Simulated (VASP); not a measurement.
# Li (P6/mmm) in VASP: notebook, part 3 of 3

VASP 6.6.1. The steps go on from the part before.

## 6. Relaxation of cell and atoms, PBE

This run uses another cell than the first one, of 20.19 Å³/atom.

File INCAR:

```
SYSTEM = Li
PREC     = Accurate       ! precision mode
ENCUT    = 600            ! plane-wave cutoff, eV
EDIFF    = 1E-6           ! SCF threshold, eV
ISMEAR   = -1             ! smearing method
SIGMA    = 0.08           ! smearing width, eV
LREAL    = .FALSE.        ! projectors in reciprocal space
LASPH    = .TRUE.         ! aspherical terms in the spheres
NELM     = 80             ! most SCF steps
ALGO     = Normal         ! electronic algorithm
ISIF     = 3              ! what is computed and relaxed
LWAVE    = .FALSE.        ! write WAVECAR
LCHARG   = .FALSE.        ! write CHGCAR
GGA      = PE             ! functional
IBRION   = 2              ! ionic algorithm
NSW      = 60             ! ionic steps
EDIFFG   = -0.005         ! ionic threshold
```

File KPOINTS:

```
Automatic mesh
0
G
  8 8 11
  0 0 0
```

File POSCAR:

```
Li
1.0
    4.8319109382      0.0000000000      0.0000000000
   -2.4159554691      4.1845576213      0.0000000000
    0.0000000000      0.0000000000      2.9957847817
Li
3
Direct
    0.0000000000      0.0000000000      0.0000000000
    0.3333333333      0.6666666667      0.5000000000
    0.6666666667      0.3333333333      0.5000000000
```

Potentials or basis: VASP PAW PBE potentials, release 64 (Li_sv).

On the command line:

```console
> cat potpaw_PBE.64/Li_sv/POTCAR > POTCAR
> mpirun -np 1 vasp_std > vasp.out
```

OUTCAR:

```text
SYSTEM = Li
   PREC = Accurate
   ENCUT = 600
   EDIFF = 1E-6
   ISMEAR = -1
   LREAL = .FALSE.
   LASPH = .TRUE.
   NELM = 80
   ISIF = 3
   GGA = PE
   IBRION = 2
   NSW = 60
   EDIFFG = -0.005

 ion  position               nearest neighbor table
   1  0.000  0.000  0.000-
   2  0.333  0.667  0.500-
   3  0.667  0.333  0.500-

  LATTYP: Found a hexagonal cell.
 ALAT       =     4.8319109382
 C/A-ratio  =     0.6200000000

  Lattice vectors:

 A1 = (   4.8319109382,   0.0000000000,   0.0000000000)
 A2 = (  -2.4159554691,   4.1845576213,   0.0000000000)
 A3 = (   0.0000000000,   0.0000000000,   2.9957847817)

Analysis of symmetry for initial positions (statically):
=====================================================================
 Subroutine PRICEL returns:
 Original cell was already a primitive cell.

 Routine SETGRP: Setting up the symmetry group for a
 hexagonal supercell.

 Subroutine GETGRP returns: Found 24 space group operations
 (whereof 24 operations were pure point group operations)
[... 175 lines left out ...]
  Total        0.2194769      0.2194769     -0.4476715      0.0000000      0.0000000      0.0000000
  in kB        5.8052425      5.8052425    -11.8410700      0.0000000      0.0000000      0.0000000
  external PRESSURE =      -0.0768617 kB  Pullay stress =       0.0000000 kB
[... 172 lines left out ...]
--------------------------------------- Ionic step        6  -------------------------------------------

 number of electron       8.9999990 magnetization

 Free energy of the ion-electron system (eV)
  ---------------------------------------------------
  ext. energy  EPLUGINS =         0.00000000
  ---------------------------------------------------
  free energy    TOTEN  =        -5.69498335 eV

  energy without entropy =       -5.66458555  energy(sigma->0) =       -5.67978445

 E-fermi :   0.6552     XC(G=0):  -7.0606

 val. band max:        0.6316456728   @ k =   0.2500   0.0000   0.0909
 cond. band min:       0.6862586162   @ k =   0.3750   0.2500   0.2727
 fundamental gap:      0.0546129434
 Fermi energy:         0.6551919928

 k-point     1 :       0.0000    0.0000    0.0000
  band No.  band energies     occupation
      1     -45.9335      2.00000
      2     -45.9123      2.00000
      3     -45.8022      2.00000
      4      -2.9244      2.00000
      5       2.7629      0.00000
      6       2.7629      0.00000
      7       2.8246      0.00000
      8       2.8246      0.00000
[... 243 lines left out ...]
 k-point    24 :       0.3750    0.0000    0.1818
  band No.  band energies     occupation
      1     -45.9245      2.00000
      2     -45.9142      2.00000
      3     -45.7992      2.00000
      4      -1.6078      2.00000
      5      -0.0520      1.99971
      6       1.4619      0.00008
      7       3.9433      0.00000
      8       7.5002      0.00000

 [... further k-points ...]

------------------------ aborting loop because EDIFF is reached ----------------------------------------

  FORCE on cell =-STRESS in cart. coord.  units (eV):
  Direction    XX          YY          ZZ          XY          YZ          ZX
  --------------------------------------------------------------------------------------
  -------------------------------------------------------------------------------------
  Total       -0.0059922     -0.0059922     -0.0098406      0.0000000     -0.0000000      0.0000000
  in kB       -0.1589390     -0.1589390     -0.2610147      0.0000000     -0.0000000      0.0000000
  external PRESSURE =      -0.1929643 kB  Pullay stress =       0.0000000 kB
[... 18 lines left out ...]
  FREE ENERGIE OF THE ION-ELECTRON SYSTEM (eV)
  ---------------------------------------------------
  free  energy   TOTEN  =        -5.6949833523 eV

  energy  without entropy=       -5.6645855477  energy(sigma->0) =       -5.67978445

 reached required accuracy - stopping structural energy minimisation
```

CONTCAR:

```text
Li
   1.00000000000000
     4.9139589398233356    0.0000000000000000    0.0000000000000000
    -2.4569794699116678    4.2556132750352953    0.0000000000000000
    -0.0000000000000000    0.0000000000000000    2.8884998336090604
  Li
     3
Direct
     0.0000000000000000    1.0000000000000000    0.0000000000000000
     0.3333333332999970    0.6666666667000030    0.5000000000000000
     0.6666666667000030    0.3333333332999970    0.5000000000000000

  0.00000000E+00  0.00000000E+00  0.00000000E+00
  0.00000000E+00  0.00000000E+00  0.00000000E+00
  0.00000000E+00  0.00000000E+00  0.00000000E+00
```

Wall time 32 s (1 thread of Intel Xeon 6975P-C (Granite Rapids), shared host); peak memory 0.18 GiB.

Results:

- Free energy: -5.6950 eV
- Relaxed volume: 20.13 Å³/atom
- Relaxed cell: a = 4.914 Å, b = 4.914 Å, c = 2.888 Å, α = 90.00°, β = 90.00°, γ = 120.00°
- Space group after relaxing (to 0.1 Å): P6/mmm (No. 191)
- Energy gained by relaxing: 4.1 meV/atom
- Ionic steps: 6
- Pressure after relaxing: 0.0 GPa
- Band gap on the k mesh: zero (an odd number of electrons rules out a gap without spin polarisation)

The path:
```tsv
step	energy change (eV)	largest force (eV/Å)	pressure (GPa)	volume (Å³)
1	0.0000	0.0000	-0.01	60.57
2	-0.0044	0.0000	-0.02	60.56
3	-0.0119	0.0000	-0.03	60.50
4	-0.0124	0.0000	-0.04	60.47
5	-0.0124	0.0000	-0.04	60.47
6	-0.0124	0.0000	-0.02	60.40
```

Final structure:
```
Li
1.0
     4.91396    0.00000    0.00000
    -2.45698    4.25561    0.00000
     0.00000    0.00000    2.88850
Li
3
Direct
  0.00000 0.00000 0.00000
  0.33333 0.66667 0.50000
  0.66667 0.33333 0.50000
```

Caveat: the cutoff is under 1.25 times the usual one of these potentials, so pressure, stress and relaxed cells hold a basis-set (Pulay) error.

## 7. Summary

| task | cell | gap on the mesh (eV) | pressure (GPa) |
| --- | --- | --- | --- |
| relaxation of shape and atoms at fixed volume | relaxed from a = 3.628, b = 3.628, c = 2.135 Å, angles 90.0, 90.0, 120.0°, 3 atoms | none | 57.1 |
| relaxation of shape and atoms at fixed volume | relaxed from a = 3.773, b = 3.773, c = 2.220 Å, angles 90.0, 90.0, 120.0°, 3 atoms | none | 40.9 |
| relaxation of shape and atoms at fixed volume | relaxed from a = 4.474, b = 4.474, c = 2.632 Å, angles 90.0, 90.0, 120.0°, 3 atoms | none | 6.2 |
| relaxation of shape and atoms at fixed volume | relaxed from a = 4.664, b = 4.664, c = 2.744 Å, angles 90.0, 90.0, 120.0°, 3 atoms | none | 2.8 |
| relaxation of cell and atoms | relaxed from a = 4.832, b = 4.832, c = 2.996 Å, angles 90.0, 90.0, 120.0°, 3 atoms | none | 0.0 |

Alike in all rows: level PBE; potentials or basis VASP PAW PBE potentials, release 64 (Li_sv); no spin polarisation; k mesh 8 × 8 × 11; cutoff (eV) 600; smearing fermi-dirac 0.08 eV.

Caveats: the cutoff is under 1.25 times the usual one of these potentials, so pressure, stress and relaxed cells hold a basis-set (Pulay) error.

Total energies depend on the potentials used, so only differences within one code and one set of settings carry meaning.

The gap in the log of VASP goes by the Fermi energy; the results here count the filled bands.